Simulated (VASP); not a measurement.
# Al15N15O (a cell with a defect) in VASP: a series of runs, part 2 of 2

VASP 6.6.1. Earlier steps stand in the parts before.

### Step 3. Electric field gradients, PBE, collinear spin

Input file INCAR:

```
SYSTEM = Al15N15O
PREC     = Accurate       ! precision mode
ENCUT    = 520            ! plane-wave cutoff, eV
EDIFF    = 1E-8           ! SCF threshold, eV
ISMEAR   = -1             ! smearing method
SIGMA    = 0.01           ! smearing width, eV
LREAL    = Auto         
LASPH    = .TRUE.         ! aspherical terms in the spheres
NELM     = 200            ! most SCF steps
ALGO     = Normal         ! electronic algorithm
ISIF     = 2              ! what is computed and relaxed
LWAVE    = .FALSE.        ! write WAVECAR
LCHARG   = .FALSE.        ! write CHGCAR
ISPIN    = 2              ! spin polarisation
MAGMOM   = 0.03 0 0 0.01 0.01 0 0 0 0 0 0 0.01 0 0 0 0.08 0.06 0.05 0.47 0.43 0.02 0.04 0.01 0.42 0.06 0.06 0 0.05 0.04 0 0 ! initial moments
LORBIT   = 11             ! projections on sites
NUPDOWN  = 3.0            ! fixed moment
GGA      = PE             ! functional
LEFG     = .TRUE.       
NELECT   = 127.0        
NBANDS   = 88             ! bands
GGA_COMPAT= .FALSE.      
ISYM     = -1           
KPAR     = 1
```

Input file KPOINTS:

```
explicit points
4
Reciprocal
  0.25000000   0.25000000   0.25000000 2
  0.25000000   0.25000000   0.75000000 2
  0.25000000   0.75000000   0.25000000 2
  0.25000000   0.75000000   0.75000000 2
```

Input file POSCAR:

```
Al15N15O
1.0
    6.2595139128      0.0000000578      0.0000000000
   -3.1297570064      5.4208980350      0.0000000000
    0.0000000000      0.0000000000     10.0348065929
Al O N
15 1 15
Direct
    0.3434784585      0.1940472369      0.2582999328
    0.3359299670      0.1672371320      0.7509104336
    0.1635216816      0.3354144219      0.9977973114
    0.3403416203      0.6587430257      0.2555156903
    0.1686006154      0.8334715567      0.5024158299
    0.3374866716      0.6753405662      0.7486550289
    0.1662104525      0.8360783098      1.0088415688
    0.8262853750      0.1613762854      0.2456152598
    0.6598308512      0.3342828332      0.4971092106
    0.8311467747      0.1675120044      0.7444435546
    0.6682205635      0.3340799129      0.9980378385
    0.8131633846      0.6555266637      0.2538554644
    0.6688761261      0.8272747983      0.5016970010
    0.8364696242      0.6689357483      0.7500963817
    0.6669596065      0.8349118519      0.9966071339
    0.3330600708      0.1522835768      0.4460947814
    0.1548518819      0.3291018703      0.1851479015
    0.3313014233      0.1688718688      0.9402585011
    0.1720222875      0.3378153397      0.7085324275
    0.3529234607      0.7033750631      0.4405427826
    0.1679363060      0.8380612897      0.1977548369
    0.3311749802      0.6717041033      0.9390206157
    0.1697380788      0.8371578228      0.6909724053
    0.7839323381      0.1393318856      0.4313518911
    0.6699566288      0.3283377330      0.1827394380
    0.8309327458      0.1680520787      0.9328773727
    0.6665768003      0.3344868675      0.6874013317
    0.8415390304      0.6700828638      0.4465320839
    0.6680548116      0.8351520504      0.1813280895
    0.8346498040      0.6695130717      0.9384045450
    0.6708338971      0.8333315466      0.6913525684
```

Potentials or basis: VASP PAW PBE potentials, release 64 (Al, O, N).

On the command line:

```console
$ cat potpaw_PBE.64/Al/POTCAR potpaw_PBE.64/O/POTCAR potpaw_PBE.64/N/POTCAR > POTCAR
$ mpirun -np 4 vasp_std > vasp.out
```

OUTCAR:

```text
SYSTEM = Al15N15O
   PREC = Accurate
   ENCUT = 520
   EDIFF = 1E-8
   ISMEAR = -1
   LREAL = Auto
   LASPH = .TRUE.
   NELM = 200
   ISIF = 2
   ISPIN = 2
   LORBIT = 11
   NUPDOWN = 3.0
   GGA = PE
   NELECT = 127.0
   ISYM = -1

 ion  position               nearest neighbor table
   1  0.343  0.194  0.258-  16 1.90  17 1.91  25 1.93  21 2.02  12 2.91   4 2.92   9 2.95   8 3.13
                             5 3.13   8 3.14   3 3.14  11 3.15   7 3.17   4 3.34  12 3.35
   2  0.336  0.167  0.751-  19 1.86  23 1.89  18 1.90  27 1.90  11 3.07   5 3.08   6 3.08   3 3.09
                             9 3.09  10 3.10  14 3.12  14 3.14   7 3.15  10 3.16   6 3.18
   3  0.164  0.335  0.998-  17 1.88  18 1.90  22 1.92  26 1.92   8 3.09   2 3.09  11 3.10   6 3.11
                            10 3.12  15 3.12   4 3.13   7 3.13   7 3.14  15 3.14   1 3.14  11 3.16
   4  0.340  0.659  0.256-  20 1.87  17 1.93  29 1.93  21 1.99   1 2.92  12 2.97  13 3.05   8 3.10
                             5 3.11   7 3.12   3 3.13  15 3.15   8 3.17  12 3.29   1 3.34
   5  0.169  0.833  0.502-  16 1.82  20 1.82  28 1.86  23 1.89   6 3.04  14 3.07   2 3.08   9 3.11
                            13 3.11   4 3.11   1 3.13  13 3.15  12 3.15   9 3.16
   6  0.337  0.675  0.749-  19 1.87  23 1.88  31 1.90  22 1.91   5 3.04  13 3.06  15 3.06   2 3.08
                            10 3.09   3 3.11  14 3.12  14 3.14   7 3.17  10 3.17   2 3.18
   7  0.166  0.836  0.009-  21 1.90  22 1.92  18 1.93  30 1.93  12 3.12   4 3.12  15 3.12   3 3.13
                            11 3.13  11 3.13   3 3.14  15 3.14   2 3.15  14 3.15   1 3.17   6 3.17
   8  0.826  0.161  0.246-  25 1.86  24 1.88  17 1.88  29 1.88  15 3.06  11 3.06   3 3.09   4 3.10
                             9 3.12  12 3.13   1 3.13  12 3.14   1 3.14  13 3.14   4 3.17
[... 939 lines left out ...]
   5      18.332     4.366   -22.698       0.615
   6      -8.260    -2.472    10.732       0.539
[... 23 lines left out ...]
  30       3.789     1.247    -5.036       0.505
  31       3.949     1.828    -5.777       0.367
----------------------------------------------------------------------

           NMR quadrupolar parameters

 Cq : quadrupolar parameter    Cq=e*Q*V_zz/h
 eta: asymmetry parameters     (V_yy - V_xx)/ V_zz
 Q  : nuclear electric quadrupole moment in mb (millibarn)
----------------------------------------------------------------------
 ion       Cq(MHz)       eta       Q (mb)
----------------------------------------------------------------------
   1       0.032       0.682       1.000
   2      -0.019       0.725       1.000
   3      -0.006       0.413       1.000
   4      -0.028       0.544       1.000
   5      -0.055       0.615       1.000
   6       0.026       0.539       1.000
[... 23 lines left out ...]
  30      -0.012       0.505       1.000
  31      -0.014       0.367       1.000
----------------------------------------------------------------------

 total charge

# of ion       s       p       d       tot
------------------------------------------
    1        0.356   0.399   0.000   0.755
    2        0.373   0.449   0.000   0.822
    3        0.368   0.434   0.000   0.802
    4        0.361   0.421   0.000   0.783
    5        0.379   0.459   0.000   0.838
    6        0.372   0.446   0.000   0.818
[... 23 lines left out ...]
   30        1.224   2.630   0.000   3.853
   31        1.225   2.646   0.000   3.871
--------------------------------------------------
tot         25.601  49.199   0.000  74.800

 magnetization (x)

# of ion       s       p       d       tot
------------------------------------------
    1        0.014   0.026   0.000   0.041
    2       -0.002  -0.002   0.000  -0.004
    3        0.003   0.002   0.000   0.005
    4        0.001   0.011   0.000   0.012
    5        0.009   0.010   0.000   0.019
    6       -0.002  -0.003   0.000  -0.004
[... 23 lines left out ...]
   30        0.001   0.002   0.000   0.003
   31        0.000   0.004   0.000   0.004
--------------------------------------------------
tot          0.148   1.525   0.000   1.673
```

OSZICAR:

```text
N       E                     dE             d eps       ncg     rms          rms(c)
DAV:   1     0.558153412968E+03    0.55815E+03   -0.59040E+04  1408   0.130E+03
DAV:   2    -0.194146304381E+03   -0.75230E+03   -0.72523E+03  1792   0.266E+02
DAV:   3    -0.250470190514E+03   -0.56324E+02   -0.55620E+02  1720   0.763E+01
[... 13 lines left out ...]
DAV:  17    -0.216504388235E+03   -0.83375E-06   -0.48095E-05  1648   0.237E-02    0.106E-02
DAV:  18    -0.216504390574E+03   -0.23390E-05   -0.12704E-05  1656   0.102E-02    0.583E-03
DAV:  19    -0.216504391147E+03   -0.57277E-06   -0.13152E-06  1728   0.461E-03    0.350E-03
DAV:  20    -0.216504391546E+03   -0.39921E-06   -0.52613E-07  1536   0.246E-03    0.210E-03
DAV:  21    -0.216504391640E+03   -0.94681E-07   -0.35245E-07  1824   0.216E-03    0.828E-04
DAV:  22    -0.216504391639E+03    0.11787E-08   -0.58436E-08  1616   0.881E-04
   1 F= -.21650439E+03 E0= -.21650439E+03  d E =-.309954E-05  mag=     3.0000
```

stdout:

```text
POSCAR found type information on POSCAR AlO N
 POSCAR found :  3 types and      31 ions
 scaLAPACK will be used
 LDA part: xc-table for (Slater+PW92), standard interpolation
 POSCAR, INCAR and KPOINTS ok, starting setup
 FFT: planning ... GRIDC
 FFT: planning ... GRID_SOFT
 FFT: planning ... GRID
 WAVECAR not read
 entering main loop
 the old and the new charge density differ
 old charge density:   126.00000 new  127.00000
    0.338E+01
ion   1
     0.0000349    -0.0636231    -0.0971331    -0.4897089     0.2479397     0.3769363
     0.0000480    -0.0636231    -0.0971331    -0.4897089     0.2479397     0.3769363
     0.0000661    -0.0636231    -0.0971331    -0.4897089     0.2479397     0.3769363
     0.0000910    -0.0636231    -0.0971331    -0.4897089     0.2479397     0.3769363

     0.0000349    -0.8187118     0.6638485    -9.1226378     3.8379361     4.4442028
     0.0000480    -0.8187111     0.6638478    -9.1226300     3.8379329     4.4441992
     0.0000661    -0.8187100     0.6638465    -9.1226169     3.8379275     4.4441931
     0.0000910    -0.8187081     0.6638444    -9.1225952     3.8379185     4.4441831
[... 100 lines left out ...]
ion  11
     0.0000349    -0.0857090    -0.0270042     0.3629410    -0.0533671     0.0283716
     0.0000480    -0.0857090    -0.0270042     0.3629410    -0.0533671     0.0283716
     0.0000661    -0.0857090    -0.0270042     0.3629410    -0.0533671     0.0283716
     0.0000910    -0.0857090    -0.0270042     0.3629410    -0.0533671     0.0283716

     0.0000349    -1.3177799    -0.4751522     5.5431476    -0.7077671     0.4279410
     0.0000480    -1.3177788    -0.4751518     5.5431430    -0.7077665     0.4279406
     0.0000661    -1.3177770    -0.4751511     5.5431352    -0.7077656     0.4279400
     0.0000910    -1.3177739    -0.4751500     5.5431
```

It took 2.3 min on 4 MPI ranks of Intel Xeon 6975P-C (Granite Rapids), shared host; peak memory 0.28 GiB.

Results:

| Item | Value |
| --- | --- |
| Free energy | -216.5044 eV |
| Largest force | 0.372 eV/Å |
| Net moment | 3.00 μB per cell |
| Site moments | Al +0.04, -0.00, +0.01, +0.02, +0.00, -0.01 (each value once); O +0.07; N +0.05, +0.04, +0.41, +0.39, +0.02, +0.01, +0.37, +0.06, +0.00 (each value once) μB |
| Largest electric field gradient by atom | Al +13.2, -8.0, -2.5, -11.8, -22.7, +10.7, -11.6, +6.5, -18.9, +9.2, -7.0, +6.8, -18.7, -2.9, -6.3; O -43.0; N +5.3, +5.2, +76.1, +58.7, +4.2, +6.0, -5.1, +58.0, +3.6, +3.1, -2.8, -4.7, +3.5, -5.0, -5.8 V/Å² |
| Valence electrons inside the program's atomic spheres | Al 0.76, 0.82, 0.80, 0.78, 0.84, 0.79, 0.83, 0.81 (each value once); O 5.13; N 3.85, 3.75, 3.79, 3.78, 3.84, 3.88, 3.77, 3.87, 3.86 (each value once) |

Forces on the atoms (eV/Å):
```
Al   0.016 -0.204 -0.060
Al   0.151 -0.097 -0.136
Al  -0.170  0.009 -0.091
Al  -0.028 -0.063 -0.249
Al  -0.219  0.201  0.008
Al   0.086 -0.088 -0.048
Al  -0.114  0.065 -0.115
Al   0.193 -0.063 -0.193
Al  -0.179  0.024 -0.043
Al   0.158 -0.012 -0.092
Al  -0.096  0.068 -0.139
Al   0.222  0.071 -0.112
Al   0.134  0.002  0.146
Al   0.163 -0.097 -0.108
Al  -0.083  0.120 -0.131
O    0.210 -0.080 -0.091
N   -0.056  0.138  0.255
N    0.223 -0.076  0.094
N   -0.302  0.059  0.209
N    0.044 -0.141  0.023
N   -0.202  0.042  0.138
N    0.157 -0.085  0.144
N   -0.115  0.073  0.149
N    0.081  0.190  0.047
N   -0.144  0.107  0.048
N    0.155 -0.095  0.045
N   -0.181  0.080  0.072
N   -0.007 -0.123 -0.079
N   -0.071  0.018  0.259
N    0.165 -0.144  0.109
N   -0.191  0.104 -0.060
```

Electric field gradients, principal values (V/Å²):
| atom | least | middle | greatest (by size) |
| --- | --- | --- | --- |
| 1 Al | -2.101 | -11.107 | 13.208 |
| 2 Al | 1.101 | 6.894 | -7.995 |
| 3 Al | 0.724 | 1.743 | -2.467 |
| 4 Al | 2.683 | 9.076 | -11.759 |
| 5 Al | 4.366 | 18.332 | -22.698 |
| 6 Al | -2.472 | -8.260 | 10.732 |
| 7 Al | 5.372 | 6.255 | -11.626 |
| 8 Al | -0.967 | -5.581 | 6.547 |
| 9 Al | 1.685 | 17.229 | -18.914 |
| 10 Al | -2.943 | -6.265 | 9.208 |
| 11 Al | 1.952 | 5.044 | -6.996 |
| 12 Al | -0.926 | -5.863 | 6.789 |
| 13 Al | 6.160 | 12.576 | -18.736 |
| 14 Al | 0.244 | 2.705 | -2.949 |
| 15 Al | 1.224 | 5.069 | -6.293 |
| 16 O | 20.892 | 22.135 | -43.027 |
| 17 N | -0.854 | -4.431 | 5.285 |
| 18 N | -0.085 | -5.139 | 5.225 |
| 19 N | -37.444 | -38.673 | 76.118 |
| 20 N | -24.799 | -33.907 | 58.707 |
| 21 N | -1.809 | -2.406 | 4.215 |
| 22 N | -1.676 | -4.364 | 6.041 |
| 23 N | 1.674 | 3.462 | -5.136 |
| 24 N | -28.444 | -29.594 | 58.038 |
| 25 N | -0.306 | -3.271 | 3.577 |
| 26 N | -0.073 | -3.073 | 3.146 |
| 27 N | 0.799 | 2.046 | -2.844 |
| 28 N | 0.098 | 4.579 | -4.677 |
| 29 N | -0.491 | -2.964 | 3.455 |
| 30 N | 1.247 | 3.789 | -5.036 |
| 31 N | 1.828 | 3.949 | -5.777 |

Caveat: the cell carries a net charge on a neutralising background, which shifts energy and pressure; the moment is held away from its start; without QUAD_EFG the Cq values of the log hold for a quadrupole moment of 1 mb, not for the nuclei; the total moment is fixed, so each spin has its own Fermi level and the state may be an excited one.
